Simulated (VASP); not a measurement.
Input of a VASP 6.6.1 run:

INCAR

```
PREC = Accurate ; ENCUT = 520
EDIFF = 1E-6 ; ISMEAR = -1
SIGMA = 0.01 ; LREAL = F
LASPH = T ; NELM = 200
ALGO = Normal ; ISIF = 2
LWAVE = F ; LCHARG = F
ISPIN = 2 ; MAGMOM = 0 0.01 0 0.93 0 0 0 0 0.01 0.03 0.12 0.02 0.02 0.11 0.01 0.03 0.19 0.02 0.03 0.1 0.03 0.11 0.01 0.15
LORBIT = 11 ; NUPDOWN = 2.0
LMAXMIX = 4 ; GGA = PE
NBANDS = 98 ; NELECT = 154.0
GGA_COMPAT = F
```

The input KPOINTS:

```
Automatic mesh
0
Gamma
  1 1 1
```

File POSCAR:

```
Hf3CuSi4O16
1.0
    6.6465279248      0.0000000000      0.0000000000
    0.0000000000      6.6465279248      0.0000000000
    0.0000000000      0.0000000000      6.0147349639
Hf Cu Si O
3 1 4 16
Direct
   -0.0000014244     -0.0010722828      0.0025175846
   -0.0021753888      0.4978526794      0.2602974450
    0.5005580297     -0.0014472622      0.7526373873
    0.4895209783      0.4995589035      0.4423565425
    0.0052070068      0.4985807252      0.7491392486
    0.4998133033     -0.0007239018      0.2514639287
    0.0003819205     -0.0019605723      0.5029029360
    0.5031925071      0.4985881707     -0.0103515057
    0.0019279866      0.8158053168      0.3203468098
    0.5022804264      0.2995276067      0.8409071100
    0.1869687334      0.4974326681      0.5638867886
    0.6885885299     -0.0004445108      0.0764857864
    0.3134029441     -0.0008881353      0.0736730093
    0.8219726972      0.5009947451      0.5682612844
    0.0004914502      0.1813364647      0.3215607502
    0.5014232678      0.6982177256      0.8417166993
    0.3135266994      0.4983219508      0.1719880166
    0.8174050645     -0.0019861139      0.6843931384
    0.0046714452      0.6817711106      0.9343059962
    0.4969298121      0.1825334507      0.4343945447
    0.0041671878      0.3145670444      0.9333379163
    0.4998524928      0.8159365291      0.4344573598
    0.1827216914     -0.0025088959      0.6849730824
    0.6874785766      0.4992103979      0.1764438945
```

Potentials or basis: VASP PAW PBE potentials, release 64 (Hf_pv, Cu, Si, O).

Run with:

```console
$ cat potpaw_PBE.64/Hf_pv/POTCAR potpaw_PBE.64/Cu/POTCAR potpaw_PBE.64/Si/POTCAR potpaw_PBE.64/O/POTCAR > POTCAR
$ mpirun -np 1 vasp_gam > vasp.out
```

Task: What does it give for the largest force?

Result: 0.672 eV/Å.

Forces in eV/Å, atoms in the order of the input:
```
Hf   0.067 -0.075 -0.002
Hf   0.097  0.069  0.116
Hf  -0.052  0.053 -0.593
Cu   0.059  0.012  0.054
Si   0.002  0.051  0.207
Si  -0.031  0.071  0.668
Si   0.017 -0.017  0.003
Si  -0.120  0.000  0.382
O   -0.020 -0.273  0.514
O    0.047 -0.150  0.293
O   -0.105 -0.022  0.136
O    0.319  0.031  0.536
O   -0.346 -0.059  0.556
O    0.128 -0.020  0.024
O   -0.013  0.284  0.501
O    0.041  0.147  0.275
O   -0.179 -0.037 -0.583
O   -0.189  0.019 -0.533
O   -0.046  0.405 -0.520
O   -0.204  0.164 -0.214
O   -0.021 -0.400 -0.521
O    0.280 -0.270 -0.224
O    0.194  0.002 -0.540
O    0.075  0.016 -0.535
```

Caveat: the k points lie up to 1.04 Å⁻¹ apart, too coarse for converged energies, forces and pressures; the cell carries a net charge on a neutralising background, which shifts energy and pressure; the total moment is fixed, so each spin has its own Fermi level and the state may be an excited one.

Timing: the PBE single point behind this (24 atoms in its input) took 5.2 min of wall time on one MPI rank of Intel Xeon (Emerald Rapids). The host was shared with other jobs.
